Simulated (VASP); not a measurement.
# Ti (P6_3/mmc) in VASP: relaxation of volume and atoms at fixed shape with PBEsol

Aim: the relaxation of volume and atoms at fixed shape of Ti with PBEsol.

Program: VASP 6.6.1. These are calculated values, not measurements. Logs are shortened: lines on timing, memory, paths and dates and some standing lists are left out, and cuts for length are marked.

**1. The cell of the first run**

It takes space group P6_3/mmc (No. 194, hexagonal). The conventional cell has a = 2.950 Å, b = 2.950 Å, c = 4.680 Å, α = 90.00°, β = 90.00°, γ = 120.00°. Within 3.8 Å of Ti (site symmetry -6m2) lie 12 Ti at 2.89 to 2.95 Å.

**2. Relaxation of volume and atoms at fixed shape, PBEsol**

The input, INCAR:

```
PREC = Accurate
ENCUT = 500
EDIFF = 1E-7
ISMEAR = 0
SIGMA = 0.1
LREAL = F
LASPH = T
NELM = 120
ALGO = Normal
ISIF = 8
LWAVE = F
LCHARG = F
GGA = PS
IBRION = 2
NSW = 80
EDIFFG = -0.03
GGA_COMPAT = F
NELMIN = 4
```

The input, KPOINTS:

```
regular mesh
0
Gamma
  10 10 5
```

The input, POSCAR:

```
Ti
1.0
    2.9500000000      0.0000000000      0.0000000000
   -1.4750000000      2.5547749400      0.0000000000
    0.0000000000      0.0000000000      4.6800000000
Ti
2
Direct
    0.3333333333      0.6666666667      0.2500000000
    0.6666666667      0.3333333333      0.7500000000
```

Potentials or basis: VASP PAW PBE potentials, release 64 (Ti_sv).

On the command line:

```
$ cat potpaw_PBE.64/Ti_sv/POTCAR > POTCAR
$ mpirun -np 1 vasp_std > vasp.out
```

OUTCAR:

```text
PREC = Accurate
   ENCUT = 500
   EDIFF = 1E-7
   ISMEAR = 0
   LREAL = F
   LASPH = T
   NELM = 120
   ISIF = 8
   GGA = PS
   IBRION = 2
   NSW = 80
   EDIFFG = -0.03
   NELMIN = 4

 ion  position               nearest neighbor table
   1  0.333  0.667  0.250-   2 2.89   2 2.89   2 2.89   2 2.89   2 2.89   2 2.89
   2  0.667  0.333  0.750-   1 2.89   1 2.89   1 2.89   1 2.89   1 2.89   1 2.89

  LATTYP: Found a hexagonal cell.
 ALAT       =     2.9500000000
 C/A-ratio  =     1.5864406780

  Lattice vectors:

 A1 = (   2.9500000000,   0.0000000000,   0.0000000000)
 A2 = (  -1.4750000000,   2.5547749400,   0.0000000000)
 A3 = (   0.0000000000,   0.0000000000,   4.6800000000)

Analysis of symmetry for initial positions (statically):
=====================================================================
 Subroutine PRICEL returns:
 Original cell was already a primitive cell.

 Routine SETGRP: Setting up the symmetry group for a
 hexagonal supercell.

 Subroutine GETGRP returns: Found 24 space group operations
 (whereof 12 operations were pure point group operations)
 out of a pool of 24 trial point group operations.

The static configuration has the point symmetry D_3d.
 The point group associated with its full space group is D_6h.

Analysis of symmetry for dynamics (positions and initial velocities):
=====================================================================
 Subroutine PRICEL returns:
 Original cell was already a primitive cell.

 Routine SETGRP: Setting up the symmetry group for a
 hexagonal supercell.

 Subroutine GETGRP returns: Found 24 space group operations
 (whereof 12 operations were pure point group operations)
 out of a pool of 24 trial point group operations.

The dynamic configuration has the point symmetry D_3d.
 The point group associated with its full space group is D_6h.

 Subroutine INISYM returns: Found 24 space group operations
 (whereof 12 operations are pure point group operations),
 and found     1 'primitive' translations

----------------------------------------------------------------------------------------

                                     Primitive cell

  volume of cell :      35.2712

  direct lattice vectors                    reciprocal lattice vectors
     2.950000000  0.000000000  0.000000000     0.338983051  0.195711956  0.000000000
    -1.475000000  2.554774940  0.000000000     0.000000000  0.391423911  0.000000000
     0.000000000  0.000000000  4.680000000     0.000000000  0.000000000  0.213675214

  length of vectors
     2.950000000  2.949999999  4.680000000     0.391423911  0.391423911  0.213675214

  position of ions in fractional coordinates (direct lattice)
     0.333333333  0.666666667  0.250000000
     0.666666667  0.333333333  0.750000000

  ion indices of the primitive-cell ions
   primitive index   ion index
                 1           1
                 2           2

----------------------------------------------------------------------------------------

 KPOINTS: regular mesh

Automatic generation of k-mesh.
 Grid dimensions read from file:
 generate k-points for:   10   10    5

 Generating k-lattice:

  Cartesian coordinates                     Fractional coordinates (reciprocal lattice)
     0.033898305  0.019571196  0.000000000     0.100000000  0.000000000  0.000000000
     0.000000000  0.039142391  0.000000000     0.000000000  0.100000000  0.000000000
     0.000000000  0.000000000  0.042735043     0.000000000  0.000000000  0.200000000

  Length of vectors
     0.039142391  0.039142391  0.042735043

  Shift w.r.t. Gamma in fractional coordinates (k-lattice)
     0.000000000  0.000000000  0.000000000

 Subroutine IBZKPT returns following result:
 ===========================================

 Found     42 irreducible k-points:

 Following reciprocal coordinates:
            Coordinates               Weight
  0.000000  0.000000  0.000000      1.000000
  0.100000  0.000000  0.000000      6.000000
  0.200000  0.000000  0.000000      6.000000
  0.300000 -0.000000  0.000000      6.000000
  0.400000  0.000000  0.000000      6.000000
  0.500000 -0.000000  0.000000      3.000000
[... 16 lines left out ...]
  0.300000  0.100000  0.200000     24.000000
  0.400000  0.100000  0.200000     24.000000
 [... further k-points ...]
   k-points           NKPTS =     42   k-points in BZ     NKDIM =     42   number of bands    NBANDS=     16
   number of dos      NEDOS =    301   number of ions     NIONS =      2
   total plane-waves  NPLWV =  20736
   dimension x,y,z NGX =    24 NGY =   24 NGZ =   36
   dimension x,y,z NGXF=    48 NGYF=   48 NGZF=   72
   ions per type =               2
   NGX,Y,Z   is equivalent  to a cutoff of  13.53, 13.53, 12.79 a.u.
   NGXF,Y,Z  is equivalent  to a cutoff of  27.05, 27.05, 25.58 a.u.
 SYSTEM =  unknown system
   PREC   = accura    normal or accurate (medium, high low for compatibility)
   ISTART =      0    job   : 0-new  1-cont  2-samecut
   ICHARG =      2    charge: 1-file 2-atom 10-const
   ISPIN  =      1    spin polarized calculation?
   LNONCOLLINEAR =      F non collinear calculations
   LSORBIT =      F    spin-orbit coupling
   LASPH  =      T    aspherical Exc in radial PAW
   ENCUT  =  500.0 eV  36.75 Ry    6.06 a.u.   5.38  5.38  8.53*2*pi/ulx,y,z
   NELM   =    120;   NELMIN=  4; NELMDL= -5     # of ELM steps
   EDIFF  = 0.1E-06   stopping-criterion for ELM
   LREAL  =      F    real-space projection
   EDIFFG = -.3E-01   stopping-criterion for IOM
   NSW    =     80    number of steps for IOM
   IBRION =      2    ionic relax: 0-MD 1-quasi-New 2-CG
   NFREE  =      1    steps in history (QN), initial steepest desc. (CG)
   ISIF   =      8    stress and relaxation
   ISYM   =      2    0-nonsym 1-usesym 2-fastsym
   POTIM  = 0.5000    time-step for ionic-motion
   TEBEG  =    0.0;   TEEND  =   0.0 temperature during run
   PSTRESS=    0.0 pullay stress
   NELECT =      24.0000    total number of electrons
   NUPDOWN=      -1.0000    fix difference up-down
   EMIN   =  10.00;   EMAX   =-10.00  energy-range for DOS
   EFERMI =   0.00;   METHOD = LEGACY
   ISMEAR =     0;   SIGMA  =   0.10  broadening in eV -4-tet -1-fermi 0-gaus
   EFERMI_NEDOS =   21; number of points for ismear=-14 and -15
   IALGO  =     38    algorithm
   IMIX   =      4    mixing-type and parameters
     AMIX     =   0.40;   BMIX     =  1.00
     AMIX_MAG =   1.60;   BMIX_MAG =  1.00
  volume/ion in A,a.u.               =      17.64       119.01
  Fermi-wavevector in a.u.,A,eV,Ry     =   1.439920  2.721055 28.209912  2.073370
  Thomas-Fermi vector in A             =   2.558722
   LORBIT       =      0    0 simple, 1 ext, 2 COOP (PROOUT), +10 PAW based schemes
   GGA     = PS    functional components
   LHFCALC =     F    Hartree Fock is set to
   AEXX    =    0.0000 exact exchange contribution
   IVDW    =     0    specifies the selected vdW correction
   LEPSILON=     F    determine dielectric tensor
   LRPA    =     F    only Hartree local field effects (RPA)
 conjugate gradient relaxation of ions
 non-spin polarized calculation
 Gauss-broadening in eV      SIGMA  =   0.10
  energy-cutoff  :      500.00
  volume of cell :       35.27
 maximum number of plane-waves:       929
 NGX is ok and might be reduce to    24

--------------------------------------- Ionic step        1  -------------------------------------------

 number of electron      24.0000002 magnetization

 Free energy of the ion-electron system (eV)
  ---------------------------------------------------
  ext. energy  EPLUGINS =         0.00000000
  ---------------------------------------------------
  free energy    TOTEN  =       -16.64664372 eV

  energy without entropy =      -16.63803054  energy(sigma->0) =      -16.64233713

------------------------ aborting loop because EDIFF is reached ----------------------------------------

  FORCE on cell =-STRESS in cart. coord.  units (eV):
  Direction    XX          YY          ZZ          XY          YZ          ZX
  --------------------------------------------------------------------------------------
  -------------------------------------------------------------------------------------
  Total       -1.2961535     -1.2961535     -1.4259196     -0.0000000     -0.0000000      0.0000000
  in kB      -58.8771139    -58.8771138    -64.7716721     -0.0000000     -0.0000000      0.0000000
  external PRESSURE =     -60.8419666 kB  Pullay stress =       0.0000000 kB

 VOLUME and BASIS-vectors are now :
 -----------------------------------------------------------------------------
  energy-cutoff  :      500.00
  volume of cell :       35.27
      direct lattice vectors                 reciprocal lattice vectors
     2.950000000  0.000000000  0.000000000     0.338983051  0.195711956  0.000000000
    -1.475000000  2.554774940  0.000000000     0.000000000  0.391423911  0.000000000
     0.000000000  0.000000000  4.680000000     0.000000000  0.000000000  0.213675214
[... 37 lines left out ...]
 POSITION                                       TOTAL-FORCE (eV/Angst)
 -----------------------------------------------------------------------------------
     -0.00000      1.64816      1.13220        -0.000000      0.000000      0.000000
      1.42735      0.82408      3.39660         0.000000     -0.000000      0.000000
 -----------------------------------------------------------------------------------
    total drift:                                0.000000     -0.000000      0.000000

  FREE ENERGIE OF THE ION-ELECTRON SYSTEM (eV)
  ---------------------------------------------------
  free  energy   TOTEN  =       -16.6624242560 eV

  energy  without entropy=      -16.6551356616  energy(sigma->0) =      -16.65877996

--------------------------------------- Ionic step        3  -------------------------------------------

 number of electron      24.0000000 magnetization

 Free energy of the ion-electron system (eV)
  ---------------------------------------------------
  ext. energy  EPLUGINS =         0.00000000
  ---------------------------------------------------
  free energy    TOTEN  =       -16.68488425 eV

  energy without entropy =      -16.67703207  energy(sigma->0) =      -16.68095816

 E-fermi :   8.6291     XC(G=0): -11.8317

 val. band max:        8.6173167830   @ k =   0.1000   0.1000   0.2000
 cond. band min:       8.6312528859   @ k =   0.0000   0.0000   0.4000
 fundamental gap:      0.0139361028
 Fermi energy:         8.6290570577

 k-point     1 :       0.0000    0.0000    0.0000
  band No.  band energies     occupation
      1     -47.9141      2.00000
      2     -47.7504      2.00000
      3     -24.6577      2.00000
      4     -23.9146      2.00000
      5     -23.9146      2.00000
      6     -23.8408      2.00000
[... 8 lines left out ...]
     15       9.9726      0.00000
     16       9.9726      0.00000
[... 419 lines left out ...]
 k-point    24 :       0.4000    0.1000    0.2000
  band No.  band energies     occupation
      1     -47.7673      2.00000
      2     -47.7240      2.00000
      3     -24.4990      2.00000
      4     -24.3743      2.00000
      5     -24.2100      2.00000
      6     -24.0786      2.00000
[... 8 lines left out ...]
     15       9.8823      0.00000
     16      11.7555      0.00000

 [... further k-points ...]
[... 5 lines left out ...]
  --------------------------------------------------------------------------------------
  -------------------------------------------------------------------------------------
  Total        0.0273555      0.0273555     -0.0741981      0.0000000     -0.0000000      0.0000000
  in kB        1.3142797      1.3142797     -3.5648077      0.0000000     -0.0000000      0.0000000
  external PRESSURE =      -0.3120828 kB  Pullay stress =       0.0000000 kB

 VOLUME and BASIS-vectors are now :
 -----------------------------------------------------------------------------
  energy-cutoff  :      500.00
  volume of cell :       33.35
      direct lattice vectors                 reciprocal lattice vectors
     2.895371799  0.000000000  0.000000000     0.345378787  0.199404536  0.000000000
    -1.447685899  2.507465530  0.000000000     0.000000000  0.398809072  0.000000000
     0.000000000  0.000000000  4.593335599     0.000000000  0.000000000  0.217706714

 POSITION                                       TOTAL-FORCE (eV/Angst)
 -----------------------------------------------------------------------------------
     -0.00000      1.67164      1.14833        -0.000000      0.000000      0.000000
      1.44769      0.83582      3.44500         0.000000      0.000000      0.000000
 -----------------------------------------------------------------------------------
    total drift:                                0.000000     -0.000000      0.000000

  FREE ENERGIE OF THE ION-ELECTRON SYSTEM (eV)
  ---------------------------------------------------
  free  energy   TOTEN  =       -16.6848842510 eV

  energy  without entropy=      -16.6770320743  energy(sigma->0) =      -16.68095816

 reached required accuracy - stopping structural energy minimisation
```

Run time: 69 s. Hardware: 1 thread of Intel Xeon (Emerald Rapids), shared host; peak memory 0.17 GiB.

Results:

```yaml
Free_energy: -16.6849 eV
Relaxed_volume: 16.67 Å³/atom
Relaxed_cell: a = 2.895 Å, b = 2.895 Å, c = 4.593 Å, α = 90.00°, β = 90.00°, γ = 120.00°
Space_group_after_relaxing_to_0.1_Å: P6_3/mmc (No. 194)
Energy_gained_by_relaxing: 19.1 meV/atom
Ionic_steps: 3
Pressure_after_relaxing: 0.0 GPa
Band_gap_on_the_k_mesh: zero (bands 12 and 13 overlap by 1.10 eV)
```

Stress tensor (GPa, compression positive):
```
 0.13  0.00  0.00
 0.00  0.13  0.00
 0.00  0.00 -0.36
```

Step by step:
```csv
step,energy change (eV),largest force (eV/Å),pressure (GPa),volume (Å³)
1,0.0000,0.0000,-6.08,35.27
2,-0.0158,0.0000,5.37,31.96
3,-0.0382,0.0000,-0.03,33.35
```

Final structure:
```
Ti
1.0
     2.89537    0.00000    0.00000
    -1.44769    2.50747    0.00000
     0.00000    0.00000    4.59334
Ti
2
Direct
  0.33333 0.66667 0.25000
  0.66667 0.33333 0.75000
```

Caveat: the PAW data sets were made with another functional, which shifts forces and pressure a little.
